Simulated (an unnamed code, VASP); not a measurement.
**Os in VASP and in the unnamed code**

Contents of INCAR:

```
SYSTEM = Os
  PREC = Accurate
  ENCUT = 520
  EDIFF = 1E-6
  ISMEAR = -1
  SIGMA = 0.1
  LREAL = .FALSE.
  LASPH = .TRUE.
  NELM = 80
  ALGO = Normal
  ISIF = 2
  LWAVE = .FALSE.
  LCHARG = .FALSE.
  GGA = PS
  NBANDS = 15
```

File KPOINTS:

```
regular mesh
0
G
  22 22 12
  0 0 0
```

POSCAR

```
Os
1.0
    2.8011718000      0.0000000000      0.0000000000
   -1.4005859000      2.4258859391      0.0000000000
    0.0000000000      0.0000000000      4.4164961204
Os
2
Direct
    0.3333333333      0.6666666667      0.2500000000
    0.6666666667      0.3333333333      0.7500000000
```

Input for the unnamed code:

```yaml
crystal:
  lattice:
    - [2.8011717999, 0.0, 0.0]
    - [-1.4005859, 2.4258859391, 0.0]
    - [0.0, 0.0, 4.4164961204]
  atoms:
    - { symbol: Os, position: [0.3333333333, 0.6666666667, 0.25] }
    - { symbol: Os, position: [0.6666666667, 0.3333333333, 0.75] }
hamiltonian:
  xc: pbesol
  pseudopotentials:
    kind: paw
    paw:
      Os: "pseudopotentials/Os.paw"
basis:
  ecutwfc: 420
  fft_grid_basis: typed
kpoints:
  mp_grid: { grid: [22, 22, 12], shift: [0, 0, 0] }
magnetization:
  spin_polarized: false
scf:
  occupations: { method: fermi_dirac, width: 0.1 }
output:
  stress: true
```

Alike in both runs: task single point; functional PBEsol; k mesh 22 × 22 × 12; occupations fermi-dirac, width 0.1 eV; no spin polarisation.

```csv
,VASP,unnamed code
version,VASP 6.6.1,unnamed code
potentials or method,"VASP PAW PBE potentials, release 64 (Os)","plane waves (420 eV) with PAW, scalar-relativistic"
plane-wave cutoff (eV),520,420
valence electrons in the cell,16,32
```

|  | VASP | unnamed code | unnamed code less VASP |
| --- | --- | --- | --- |
| pressure (GPa) | -27.8 | -27.6 | +0.21 |
| traceless stress, the component that is largest in VASP (GPa) | -0.85 | -0.81 | +0.043 |

VASP's potentials were made for PBE, not for PBEsol, and the unnamed code warns of the same on its side. VASP's potentials hold 16 valence electrons a cell and the unnamed code's 32, so a difference there can come from the potentials and not from the codes.

Neither program's run includes spin-orbit coupling.
